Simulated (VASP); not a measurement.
BaTiO3:

```xyz
5
Lattice="3.9998 0.0000 0.0000 0.0000 3.9998 0.0000 0.0000 0.0000 4.0180" Properties=species:S:1:pos:R:3 pbc="T T T"
Ba    0.0000    0.0000    0.0000
Ti    1.9999    1.9999    1.9688
O     1.9999    1.9999    0.0763
O     1.9999    0.0000    2.0773
O     0.0000    1.9999    2.0773
```

Base run:

- Program: VASP 6.6.1
- Functional: PBE
- Potentials or basis: VASP PAW PBE potentials, release 64 (Ba_sv, Ti_sv, O)
- Cutoff: 600 eV
- k mesh: 4 × 4 × 4
- Occupations: gaussian, width 0.01 eV
- Spin: no spin polarisation
- Hubbard terms: Ti d U = 4.5 eV

Its results: band gap on the k mesh 2.31 eV (least direct gap 2.62 eV); pressure 7.8 GPa; largest force 0.484 eV/Å.

Problem. The run is repeated on the same cell with these changes: hubbard terms from Ti d U = 4.5 eV to Ti d U = 3.0 eV. What comes out?

Solution. Band gap on the k mesh 2.11 eV (least direct gap 2.42 eV); pressure 6.5 GPa; largest force 0.255 eV/Å.

Caveats: the cell stands under pressure; spin-orbit coupling is left out, which moves the levels of the heavy elements.

A k mesh can miss the band edges.

Time and hardware: of two timed runs behind this (PBE+U single point; inputs of 5 atoms), the shorter took 52 s of wall time and the longer 55 s, on one MPI rank of Intel Xeon (Emerald Rapids). Launch command: `mpirun -np 1 vasp_std > vasp.out`. The hosts were shared, so the times are rough.
